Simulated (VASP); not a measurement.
La6N: relaxation of cell and atoms with PBE

The system is La6N.

```
La N
1.0
     3.73556    0.00000    0.00000
    -1.86778    3.23509    0.00000
     0.00000    0.00000   18.61638
La N
6 1
Direct
  0.66667 0.33333 0.41935
  0.33333 0.66667 0.58065
  0.33333 0.66667 0.07493
  0.66667 0.33333 0.92507
  0.00000 0.00000 0.73804
  0.00000 0.00000 0.26196
  0.00000 0.00000 0.00000
```

- Program: VASP 6.6.1
- Task: relaxation of cell and atoms
- Functional: PBE
- Potentials or basis: VASP PAW PBE potentials, release 64 (La, N)
- Cutoff: 600 eV
- k mesh: 12 × 12 × 2
- Occupations: gaussian, width 0.1 eV
- Spin: no spin polarisation
- Dipole correction: no
- Further INCAR settings: ALGO = Normal; EDIFF = 1e-06; IBRION = 2; EDIFFG = -0.01; NSW = 100; ISIF = 3

```yaml
Relaxed_volume: 32.38 Å³/atom
Relaxed_cell: a = 3.708 Å, b = 3.708 Å, c = 19.028 Å, α = 90.00°, β = 90.00°, γ = 120.00°
Space_group_after_relaxing_to_0.1_Å: P-3m1 (No. 164)
Energy_gained_by_relaxing: 3.4 meV/atom
Ionic_steps: 11
Pressure_after_relaxing: 0.0 GPa
Largest_force_after_relaxing: 0.009 eV/Å
Band_gap_on_the_k_mesh: zero (an odd number of electrons rules out a gap without spin polarisation)
```

Forces on the atoms (eV/Å):
```
La   0.000  0.000 -0.008
La   0.000  0.000  0.008
La   0.000  0.000  0.009
La   0.000  0.000 -0.009
La   0.000  0.000  0.003
La   0.000  0.000 -0.003
N    0.000  0.000  0.000
```

Step by step:
```tsv
step	energy change (eV)	largest force (eV/Å)	pressure (GPa)	volume (Å³)
1	0.0000	0.0795	0.14	224.98
2	-0.0181	0.0730	-0.04	225.86
3	-0.0209	0.1450	-0.13	226.32
4	-0.0229	0.0501	0.09	225.49
5	-0.0229	0.0352	0.13	225.35
6	-0.0237	0.0215	0.06	226.06
7	-0.0240	0.0144	0.00	226.58
8	-0.0240	0.0142	0.00	226.67
9	-0.0240	0.0135	-0.01	226.73
10	-0.0240	0.0146	-0.02	226.70
11	-0.0240	0.0089	0.00	226.63
```

Final structure:
```
CELL_PARAMETERS angstrom
3.70845 0.00000 0.00000
-1.85422 3.21161 0.00000
0.00000 0.00000 19.02847
ATOMIC_POSITIONS crystal
La 0.66667 0.33333 0.41853
La 0.33333 0.66667 0.58147
La 0.33333 0.66667 0.07425
La 0.66667 0.33333 0.92575
La 0.00000 0.00000 0.73766
La 0.00000 0.00000 0.26234
N 0.00000 0.00000 0.00000
```

Levels at points of the mesh, in eV from the Fermi level:
```csv
k point,band 33,band 34,band 35,band 36,band 37,band 38,band 39,band 40
"(0.00, 0.00, 0.00)",-0.93,-0.17,0.53,0.79,1.02,1.13,1.36,1.37
"(0.50, 0.00, 0.00)",-1.13,-0.99,-0.75,-0.29,0.54,0.69,0.75,1.27
"(0.00, 0.00, 0.50)",-0.87,-0.30,0.73,0.74,0.95,0.95,1.37,1.37
"(0.50, 0.00, 0.50)",-1.22,-1.05,-0.65,-0.16,0.39,0.59,0.90,1.14
```

Run time: 40 min on 1 thread of Intel(R) Xeon(R) 6975P-C (Granite Rapids), on a shared host, peak memory 0.62 GiB.

Caveat: spin-orbit coupling is left out, which moves the levels of the heavy elements.
